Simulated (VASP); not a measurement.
Zr3S2:

```xyz
10
Lattice="-1.6626 -3.2276 4.0582 -1.6397 3.2598 4.0925 -6.7424 -0.0237 -0.0556" Properties=species:S:1:pos:R:3 pbc="T T T"
Zr   -6.6677    0.0385    5.6002
Zr   -3.3733   -0.0805    5.5389
Zr   -6.7814    0.0250    2.3406
Zr   -3.4240   -0.0309    2.4697
Zr   -5.0423    0.0750    0.0034
Zr   -1.6938    0.1010    0.0060
S    -5.0745   -1.5454    4.1640
S    -1.6568   -1.3391    3.8806
S    -4.8597    1.4374    4.1615
S    -1.6053    1.3530    4.2156
```

* Program: VASP 6.6.1
* Task: relaxation of cell and atoms
* Functional: PBE
* Potentials or basis: VASP PAW PBE potentials, release 64 (Zr_sv, S)
* Cutoff: 600 eV
* k mesh: 4 × 4 × 4
* Occupations: gaussian, width 0.2 eV
* Spin: no spin polarisation

At the start: pressure 9.1 GPa; volume 17.88 Å³/atom.

Problem. How do energy, volume and symmetry change on relaxing?

Solution. Over 42 steps the energy falls by 210.9 meV/atom and the volume is 19.00 Å³/atom (+6.2 %); space group P1 (No. 1, to 0.1 Å) before, C2/m (No. 12, to 0.1 Å).

Step by step:
| step | energy change (eV) | largest force (eV/Å) | pressure (GPa) | volume (Å³) |
| --- | --- | --- | --- | --- |
| 1 | 0.0000 | 3.6813 | 9.11 | 178.85 |
| 3 | -0.8538 | 0.7930 | -2.67 | 192.83 |
| 5 | -1.0267 | 0.6119 | 0.32 | 187.45 |
| 7 | -1.1008 | 0.3445 | 0.00 | 187.60 |
| 9 | -1.1742 | 0.4066 | 0.46 | 186.97 |
| 11 | -1.2257 | 0.4790 | 1.15 | 186.43 |
| 13 | -1.1953 | 2.1760 | -0.04 | 191.71 |
| 15 | -1.3933 | 1.0645 | -0.15 | 190.00 |
| 17 | -1.3852 | 1.5599 | -1.31 | 195.72 |
| 19 | -1.6485 | 1.0602 | -0.38 | 191.87 |
| 21 | -1.8444 | 0.8181 | 0.79 | 190.21 |
| 23 | -1.9605 | 0.5942 | -0.35 | 191.70 |
| 25 | -2.0156 | 0.3034 | 0.00 | 190.99 |
| 27 | -2.0501 | 0.2846 | -0.13 | 190.98 |
| 29 | -2.0749 | 0.2601 | -0.23 | 190.78 |
| 31 | -2.0881 | 0.1916 | 0.19 | 189.89 |
| 33 | -2.0980 | 0.1466 | -0.18 | 190.28 |
| 35 | -2.1039 | 0.1058 | 0.18 | 189.65 |
| 37 | -2.1069 | 0.0918 | -0.16 | 190.14 |
| 39 | -2.1084 | 0.0306 | 0.13 | 189.70 |
| 41 | -2.1087 | 0.0263 | -0.10 | 190.09 |
| 42 | -2.1087 | 0.0244 | -0.06 | 190.02 |

Final structure:
```xyz
10
Lattice="-1.6394 -3.8988 4.8247 -1.6425 2.7868 3.9461 -6.5902 -0.0069 -0.0005" Properties=species:S:1:pos:R:3 pbc="T T T"
Zr   -6.5847   -0.8350    5.9556
Zr   -3.2914   -0.8406    5.9581
Zr   -6.5811   -0.2778    2.8135
Zr   -3.2874   -0.2827    2.8136
Zr   -4.9446   -0.0026    0.0037
Zr   -4.9265   -1.1148    8.7691
S    -4.9350   -1.9972    4.1717
S    -1.6412   -1.9917    4.1628
S    -4.9351    0.8771    4.5968
S    -8.2330    0.8710    4.6066
```

Caveat: a cell axis changed by over 15 % at a fixed basis, so the end point is rough.

Timing: the PBE cell relaxation behind this (10 atoms in its input) took 2.8 h (wall time) on one MPI rank of Intel Xeon 6975P-C (Granite Rapids). Launch command: `mpirun -np 1 vasp_std > vasp.out`. The host was shared with other jobs, which can slow a run.
